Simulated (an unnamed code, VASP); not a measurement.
## One calculation of Ta, two programs

The input INCAR:

```
SYSTEM = Ta
PREC = Accurate ; ENCUT = 500
EDIFF = 1E-7 ; ISMEAR = -1
SIGMA = 0.05 ; LREAL = .FALSE.
LASPH = .TRUE. ; NELM = 120
ALGO = Normal ; ISIF = 3
LWAVE = .FALSE. ; LCHARG = .FALSE.
GGA = PE ; IBRION = 2
NSW = 60 ; EDIFFG = -0.005
GGA_COMPAT = .FALSE. ; NELMIN = 4
```

KPOINTS

```
regular mesh
0
G
  17 17 9
  0 0 0
```

POSCAR

```
Ta
1.0
    2.9669564710      0.0000000000      0.0000000000
   -1.4834782355      2.5694596758      0.0000000000
    0.0000000000      0.0000000000      4.8064694830
Ta
2
Direct
    0.3333333333      0.6666666667      0.2500000000
    0.6666666667      0.3333333333      0.7500000000
```

Input for the unnamed code:

```yaml
crystal:
  lattice:
    - [2.966956471, 0.0, 0.0]
    - [-1.4834782355, 2.5694596758, 0.0]
    - [0.0, 0.0, 4.806469483]
  atoms:
    - { symbol: Ta, position: [0.3333333333, 0.6666666667, 0.25] }
    - { symbol: Ta, position: [0.6666666667, 0.3333333333, 0.75] }
kpoints:
  mp_grid: { grid: [17, 17, 9] }
scf:
  occupations: { method: fermi_dirac, width: 0.05 }
hamiltonian:
  xc: pbe
  pseudopotentials: { kind: paw }
output:
  forces: true
  stress: true
relax:
  f_tol: 0.005
  max_steps: 40
  cell: {}
```

Alike in both runs: task relaxation of cell and atoms; functional PBE; k mesh 17 × 17 × 9; occupations fermi-dirac, width 0.05 eV; no spin polarisation.

```csv
,VASP,unnamed code
version,VASP 6.6.1,unnamed code
potentials or method,"VASP PAW PBE potentials, release 64 (Ta_pv)","PAW with the unnamed code's default frozen-core files, scalar-relativistic"
plane-wave cutoff (eV),500,420
valence electrons in the cell,22,26
```

```tsv
	VASP	unnamed code	unnamed code less VASP
relaxed volume (Å³/atom)	18.74	18.74	-0.004
relaxed length of the cell vector where the two differ most in proportion (Å)	5.140	5.140	-0.0005
```

VASP's potentials hold 22 valence electrons a cell and the unnamed code's 26, so a difference there can come from the potentials and not from the codes.

Neither program's run includes spin-orbit coupling.

Cost of the runs:

|  | unnamed code | VASP |
| --- | --- | --- |
| wall time | 16 s | not given |
| run on | 2 threads | 1 core |
| processor | Arm Neoverse V2 | Intel Xeon 8259CL |
| launch command | `dft run input.yaml --threads 2 --pin off --max-ram 4096MiB --backend cpu --events-out ev --progress --plain --runs-dir out` | `mpirun -np 1 vasp_std > vasp.out` |

Each time is that of a single run on a shared host, so it is rough. The unnamed code's time covers its whole relaxation, of 8 steps. The unnamed code was a development build.
